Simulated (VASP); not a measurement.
# Ge (Fd-3m) in VASP: notebook

Runs on Ge. Level: PBE. Tasks: single point.

All numbers are computed with VASP 6.6.1; they aren't measurements. Logs are shortened: lines on timing, memory, paths and dates and some standing lists are left out, and cuts for length are marked.

### Step 1. The cell of the first run

It takes space group Fd-3m (No. 227, cubic). Conventional cell: a = 5.772 Å, b = 5.772 Å, c = 5.772 Å, α = 90.00°, β = 90.00°, γ = 90.00°. Within 3.3 Å of Ge (site symmetry -43m) lie 4 Ge at 2.50 Å.

### Step 2. Single point, PBE

File INCAR:

```
SYSTEM = Ge
ALGO = Normal
EDIFF = 1E-6
ENCUT = 500
GGA = PE
GGA_COMPAT = .FALSE.
ISIF = 2
ISMEAR = -1
LASPH = .TRUE.
LCHARG = .FALSE.
LREAL = .FALSE.
LWAVE = .FALSE.
NBANDS = 21
NELM = 120
PREC = Accurate
SIGMA = 0.2
```

File KPOINTS:

```
k-points
0
G
  10 10 10
  0 0 0
```

File POSCAR:

```
Ge
1.0
    0.0000000000      2.8859759802      2.8859759802
    2.8859759802      0.0000000000      2.8859759802
    2.8859759802      2.8859759802      0.0000000000
Ge
2
Direct
    0.5000000000      0.5000000000      0.5000000000
    0.7500000000      0.7500000000      0.7500000000
```

Potentials or basis: VASP PAW PBE potentials, release 64 (Ge_d).

On the command line:

```console
> cat potpaw_PBE.64/Ge_d/POTCAR > POTCAR
> mpirun -np 1 vasp_std > vasp.out
```

OUTCAR:

```text
SYSTEM = Ge
   EDIFF = 1E-6
   ENCUT = 500
   GGA = PE
   ISIF = 2
   ISMEAR = -1
   LASPH = .TRUE.
   LREAL = .FALSE.
   NELM = 120
   PREC = Accurate

 ion  position               nearest neighbor table
   1  0.500  0.500  0.500-   2 2.50   2 2.50   2 2.50   2 2.50
   2  0.750  0.750  0.750-   1 2.50   1 2.50   1 2.50   1 2.50

  LATTYP: Found a face centered cubic cell.
 ALAT       =     5.7719519604

  Lattice vectors:

 A1 = (   0.0000000000,   2.8859759802,   2.8859759802)
 A2 = (   2.8859759802,   0.0000000000,   2.8859759802)
 A3 = (   2.8859759802,   2.8859759802,   0.0000000000)

Analysis of symmetry for initial positions (statically):
=====================================================================
 Subroutine PRICEL returns:
 Original cell was already a primitive cell.

 Routine SETGRP: Setting up the symmetry group for a
 face centered cubic supercell.

 Subroutine GETGRP returns: Found 48 space group operations
 (whereof 24 operations were pure point group operations)
 out of a pool of 48 trial point group operations.

The static configuration has the point symmetry T_d .
 The point group associated with its full space group is O_h .

Analysis of symmetry for dynamics (positions and initial velocities):
=====================================================================
 Subroutine PRICEL returns:
 Original cell was already a primitive cell.

 Routine SETGRP: Setting up the symmetry group for a
 face centered cubic supercell.

 Subroutine GETGRP returns: Found 48 space group operations
 (whereof 24 operations were pure point group operations)
 out of a pool of 48 trial point group operations.

The dynamic configuration has the point symmetry T_d .
 The point group associated with its full space group is O_h .

 Subroutine INISYM returns: Found 48 space group operations
 (whereof 24 operations are pure point group operations),
 and found     1 'primitive' translations

----------------------------------------------------------------------------------------

                                     Primitive cell

  volume of cell :      48.0738

  direct lattice vectors                    reciprocal lattice vectors
     0.000000000  2.885975980  2.885975980    -0.173251615  0.173251615  0.173251615
     2.885975980  0.000000000  2.885975980     0.173251615 -0.173251615  0.173251615
     2.885975980  2.885975980  0.000000000     0.173251615  0.173251615 -0.173251615

  length of vectors
     4.081386372  4.081386372  4.081386372     0.300080600  0.300080600  0.300080600

  position of ions in fractional coordinates (direct lattice)
     0.500000000  0.500000000  0.500000000
     0.750000000  0.750000000  0.750000000

  ion indices of the primitive-cell ions
   primitive index   ion index
                 1           1
                 2           2

----------------------------------------------------------------------------------------

 KPOINTS: k-points

Automatic generation of k-mesh.
 Grid dimensions read from file:
 generate k-points for:   10   10   10

 Generating k-lattice:

  Cartesian coordinates                     Fractional coordinates (reciprocal lattice)
    -0.017325162  0.017325162  0.017325162     0.100000000  0.000000000  0.000000000
     0.017325162 -0.017325162  0.017325162     0.000000000  0.100000000  0.000000000
     0.017325162  0.017325162 -0.017325162     0.000000000  0.000000000  0.100000000

  Length of vectors
     0.030008060  0.030008060  0.030008060

  Shift w.r.t. Gamma in fractional coordinates (k-lattice)
     0.000000000  0.000000000  0.000000000

 Subroutine IBZKPT returns following result:
 ===========================================

 Found     47 irreducible k-points:

 Following reciprocal coordinates:
            Coordinates               Weight
  0.000000  0.000000  0.000000      1.000000
  0.100000  0.000000  0.000000      8.000000
  0.200000  0.000000  0.000000      8.000000
  0.300000  0.000000  0.000000      8.000000
  0.400000  0.000000  0.000000      8.000000
  0.500000  0.000000  0.000000      4.000000
[... 16 lines left out ...]
  0.300000  0.300000  0.000000      6.000000
  0.400000  0.300000  0.000000     24.000000
 [... further k-points ...]
   k-points           NKPTS =     47   k-points in BZ     NKDIM =     47   number of bands    NBANDS=     21
   number of dos      NEDOS =    301   number of ions     NIONS =      2
   total plane-waves  NPLWV =  27000
   dimension x,y,z NGX =    30 NGY =   30 NGZ =   30
   dimension x,y,z NGXF=    60 NGYF=   60 NGZF=   60
   ions per type =               2
   NGX,Y,Z   is equivalent  to a cutoff of  12.22, 12.22, 12.22 a.u.
   NGXF,Y,Z  is equivalent  to a cutoff of  24.44, 24.44, 24.44 a.u.
 SYSTEM =  Ge
   PREC   = accura    normal or accurate (medium, high low for compatibility)
   ISTART =      0    job   : 0-new  1-cont  2-samecut
   ICHARG =      2    charge: 1-file 2-atom 10-const
   ISPIN  =      1    spin polarized calculation?
   LNONCOLLINEAR =      F non collinear calculations
   LSORBIT =      F    spin-orbit coupling
   LASPH  =      T    aspherical Exc in radial PAW
   ENCUT  =  500.0 eV  36.75 Ry    6.06 a.u.   7.44  7.44  7.44*2*pi/ulx,y,z
   NELM   =    120;   NELMIN=  2; NELMDL= -5     # of ELM steps
   EDIFF  = 0.1E-05   stopping-criterion for ELM
   LREAL  =      F    real-space projection
   EDIFFG = 0.1E-04   stopping-criterion for IOM
   NSW    =      0    number of steps for IOM
   IBRION =     -1    ionic relax: 0-MD 1-quasi-New 2-CG
   NFREE  =      0    steps in history (QN), initial steepest desc. (CG)
   ISIF   =      2    stress and relaxation
   ISYM   =      2    0-nonsym 1-usesym 2-fastsym
   POTIM  = 0.5000    time-step for ionic-motion
   TEBEG  =    0.0;   TEEND  =   0.0 temperature during run
   PSTRESS=    0.0 pullay stress
   NELECT =      28.0000    total number of electrons
   NUPDOWN=      -1.0000    fix difference up-down
   EMIN   =  10.00;   EMAX   =-10.00  energy-range for DOS
   EFERMI =   0.00;   METHOD = LEGACY
   ISMEAR =    -1;   SIGMA  =   0.20  broadening in eV -4-tet -1-fermi 0-gaus
   EFERMI_NEDOS =   21; number of points for ismear=-14 and -15
   IALGO  =     38    algorithm
   IMIX   =      4    mixing-type and parameters
     AMIX     =   0.40;   BMIX     =  1.00
     AMIX_MAG =   1.60;   BMIX_MAG =  1.00
  volume/ion in A,a.u.               =      24.04       162.21
  Fermi-wavevector in a.u.,A,eV,Ry     =   1.367177  2.583590 25.431648  1.869173
  Thomas-Fermi vector in A             =   2.493253
   LORBIT       =      0    0 simple, 1 ext, 2 COOP (PROOUT), +10 PAW based schemes
   GGA     = PE    functional components
   LHFCALC =     F    Hartree Fock is set to
   AEXX    =    0.0000 exact exchange contribution
   IVDW    =     0    specifies the selected vdW correction
   LEPSILON=     F    determine dielectric tensor
   LRPA    =     F    only Hartree local field effects (RPA)
 non-spin polarized calculation
  energy-cutoff  :      500.00
  volume of cell :       48.07
 maximum number of plane-waves:      1243
 NGX is ok and might be reduce to    30

 number of electron      27.9999975 magnetization

 Free energy of the ion-electron system (eV)
  ---------------------------------------------------
  ext. energy  EPLUGINS =         0.00000000
  ---------------------------------------------------
  free energy    TOTEN  =        -9.04254707 eV

  energy without entropy =       -9.01915496  energy(sigma->0) =       -9.03085102

 E-fermi :   4.4558     XC(G=0):  -9.6466

 val. band max:        4.4315197600   @ k =   0.5000   0.0000   0.0000
 cond. band min:       4.5121657391   @ k =   0.4000   0.0000   0.0000
 fundamental gap:      0.0806459791
 Fermi energy:         4.4557933900

 k-point     1 :       0.0000    0.0000    0.0000
  band No.  band energies     occupation
      1     -20.3168      2.00000
      2     -20.3168      2.00000
      3     -20.3168      2.00000
      4     -20.2850      2.00000
      5     -20.2850      2.00000
      6     -20.1047      2.00000
[... 13 lines left out ...]
     20      13.7483      0.00000
     21      13.7483      0.00000

 k-point     2 :       0.1000    0.0000    0.0000
  band No.  band energies     occupation
      1     -20.3216      2.00000
      2     -20.3216      2.00000
      3     -20.3154      2.00000
      4     -20.2784      2.00000
      5     -20.2784      2.00000
      6     -20.1131      2.00000
[... 13 lines left out ...]
     20      13.0912      0.00000
     21      13.0912      0.00000

 k-point     3 :       0.2000    0.0000    0.0000
  band No.  band energies     occupation
      1     -20.3292      2.00000
      2     -20.3292      2.00000
      3     -20.3116      2.00000
      4     -20.2664      2.00000
      5     -20.2664      2.00000
      6     -20.1238      2.00000
[... 13 lines left out ...]
     20      12.6096      0.00000
     21      12.6096      0.00000

 k-point     4 :       0.3000    0.0000    0.0000
  band No.  band energies     occupation
      1     -20.3345      2.00000
      2     -20.3345      2.00000
      3     -20.3068      2.00000
      4     -20.2563      2.00000
      5     -20.2563      2.00000
      6     -20.1315      2.00000
[... 13 lines left out ...]
     20      12.9442      0.00000
     21      12.9442      0.00000

 k-point     5 :       0.4000    0.0000    0.0000
  band No.  band energies     occupation
      1     -20.3372      2.00000
      2     -20.3372      2.00000
      3     -20.3027      2.00000
      4     -20.2508      2.00000
      5     -20.2508      2.00000
      6     -20.1353      2.00000
[... 13 lines left out ...]
     20      14.0917      0.00000
     21      14.0917      0.00000
[... 382 lines left out ...]
     20      13.4948      0.00000
     21      15.4698      0.00000

 k-point    22 :      -0.2000    0.2000    0.0000
  band No.  band energies     occupation
      1     -20.3418      2.00000
      2     -20.3418      2.00000
      3     -20.2933      2.00000
      4     -20.2573      2.00000
      5     -20.2381      2.00000
      6     -20.1522      2.00000
[... 13 lines left out ...]
     20      13.9976      0.00000
     21      14.4661      0.00000

 k-point    23 :       0.3000    0.3000    0.0000
  band No.  band energies     occupation
      1     -20.3370      2.00000
      2     -20.3370      2.00000
      3     -20.3160      2.00000
      4     -20.2445      2.00000
      5     -20.2092      2.00000
      6     -20.1983      2.00000
[... 13 lines left out ...]
     20      15.2312      0.00000
     21      15.2657      0.00000

 k-point    24 :       0.4000    0.3000    0.0000
  band No.  band energies     occupation
      1     -20.3457      2.00000
      2     -20.3411      2.00000
      3     -20.3019      2.00000
      4     -20.2317      2.00000
      5     -20.2133      2.00000
      6     -20.1946      2.00000
[... 13 lines left out ...]
     20      15.6782      0.00000
     21      15.9170      0.00000

 [... further k-points ...]
[... 5 lines left out ...]
  --------------------------------------------------------------------------------------
  -------------------------------------------------------------------------------------
  Total       -0.0986170     -0.0986170     -0.0986170      0.0000000      0.0000000     -0.0000000
  in kB       -3.2866573     -3.2866573     -3.2866573      0.0000000      0.0000000     -0.0000000
  external PRESSURE =      -3.2866573 kB  Pullay stress =       0.0000000 kB

 VOLUME and BASIS-vectors are now :
 -----------------------------------------------------------------------------
  energy-cutoff  :      500.00
  volume of cell :       48.07
      direct lattice vectors                 reciprocal lattice vectors
     0.000000000  2.885975980  2.885975980    -0.173251615  0.173251615  0.173251615
     2.885975980  0.000000000  2.885975980     0.173251615 -0.173251615  0.173251615
     2.885975980  2.885975980  0.000000000     0.173251615  0.173251615 -0.173251615

 POSITION                                       TOTAL-FORCE (eV/Angst)
 -----------------------------------------------------------------------------------
      2.88598      2.88598      2.88598         0.000000      0.000000      0.000000
      4.32896      4.32896      4.32896        -0.000000     -0.000000     -0.000000
 -----------------------------------------------------------------------------------
    total drift:                                0.000000     -0.000000     -0.000000

  FREE ENERGIE OF THE ION-ELECTRON SYSTEM (eV)
  ---------------------------------------------------
  free  energy   TOTEN  =        -9.0425470723 eV

  energy  without entropy=       -9.0191549591  energy(sigma->0) =       -9.03085102
```

It took 36 s on 1 thread of Intel Xeon 8481C, shared host; peak memory 0.18 GiB.

Results:

- Free energy: -9.0425 eV
- Pressure: -0.3 GPa
- Band gap on the k mesh: zero (filled and empty bands touch)

Caveat: semilocal functionals underestimate gaps, and a narrow one can read as zero.

### Step 3. Single point, PBE

File INCAR:

```
ALGO     = Normal         # electronic algorithm
EDIFF    = 1E-6           # SCF threshold, eV
ENCUT    = 500            # plane-wave cutoff, eV
GGA      = PE             # functional
GGA_COMPAT= F            
ISIF     = 2              # what is computed and relaxed
ISMEAR   = -1             # smearing method
LASPH    = T              # aspherical terms in the spheres
LCHARG   = T              # write CHGCAR
LELF     = T              # ELF
LREAL    = F              # projectors in reciprocal space
LVHAR    = T            
LWAVE    = F              # write WAVECAR
NBANDS   = 21             # bands
NELM     = 120            # most SCF steps
PREC     = Accurate       # precision mode
SIGMA    = 0.6            # smearing width, eV
```

File KPOINTS:

```
k-points
0
Gamma
  10 10 10
```

POSCAR is that of step 2.

Potentials or basis: VASP PAW PBE potentials, release 64 (Ge_d).

On the command line:

```console
> cat potpaw_PBE.64/Ge_d/POTCAR > POTCAR
> mpirun -np 1 vasp_std > vasp.out
```

Wall time 38 s (1 thread of Intel Xeon 8481C, shared host); peak memory 0.18 GiB.

Results (log left out):

| Property | Result |
| --- | --- |
| Free energy | -9.2716 eV |
| Pressure | 1.3 GPa |
| Band gap on the k mesh | zero (filled and empty bands touch) |

Levels at points of the mesh, in eV from the Fermi level:
| k point | band 11 | band 12 | band 13 | band 14 | band 15 | band 16 | band 17 | band 18 |
| --- | --- | --- | --- | --- | --- | --- | --- | --- |
| (0.00, 0.00, 0.00) | -12.34 | -0.52 | -0.01 | -0.01 | -0.01 | 2.53 | 2.53 | 2.53 |
| (0.50, 0.00, 0.00) | -10.39 | -7.34 | -1.32 | -1.32 | 0.00 | 3.72 | 3.72 | 7.08 |
| (0.50, 0.50, 0.00) | -8.68 | -8.68 | -2.87 | -2.87 | 0.82 | 0.82 | 9.02 | 9.02 |

Caveat: so wide a smearing shifts energies and pressures; semilocal functionals underestimate gaps, and a narrow one can read as zero.

The gap in the log of VASP goes by the Fermi energy; the results here count the filled bands.